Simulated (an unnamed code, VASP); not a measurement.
**SnS: VASP beside the unnamed code**

```
CELL_PARAMETERS angstrom
10.97374 0.00000 0.00000
0.00000 3.95273 0.00000
0.00000 0.00000 4.18703
ATOMIC_POSITIONS crystal
Sn 0.61776 0.25000 0.39001
Sn 0.38224 0.75000 0.60999
Sn 0.88224 0.75000 0.89001
Sn 0.11776 0.25000 0.10999
S 0.35397 0.25000 0.02626
S 0.64603 0.75000 0.97374
S 0.14603 0.75000 0.52626
S 0.85397 0.25000 0.47374
```

Alike in both runs: functional LDA; k mesh 4 × 8 × 8; occupations gaussian, width 0.02 eV; no spin polarisation.

The unnamed code relaxed the structure, and its values are those at the end. VASP's run is a single point on that final structure, the one shown.

|  | VASP | unnamed code |
| --- | --- | --- |
| version | VASP 6.6.1 | unnamed code |
| potentials or method | VASP PAW LDA potentials, release 64 (Sn_d, S), cutoff 500 eV | scalar-relativistic, plane waves, PAW |
| valence electrons in the cell | 80 | 80 |

```tsv
	VASP	unnamed code	unnamed code less VASP
gap on the k mesh at the Fermi level (eV)	0.63	0.66	+0.027
least direct gap on the mesh (eV)	1.05	1.07	+0.024
pressure (GPa)	0.0	0.0	-0.02
rms of the force components (eV/Å)	0.010	0.000	-0.0096
```

LDA's correlation is that of Perdew and Zunger in VASP and of Perdew and Wang (1992) in the unnamed code.

Cost of the runs:

|  | VASP | unnamed code |
| --- | --- | --- |
| wall time | not given | 56 s |
| run on | 1 core | 4 threads |
| processor | Intel Xeon 8259CL | AMD EPYC 7R43 (Zen 3) |
| launch command | `mpirun -np 1 vasp_std > vasp.out` | `dft run input.yaml --threads 4 --pin off --max-ram 10240MiB --backend cpu --events-out ev --progress --plain --runs-dir out` |

Each time is that of a single run on a host shared with other jobs, which can slow it. The unnamed code's time covers its whole relaxation, of 5 steps. The unnamed code was a development build.
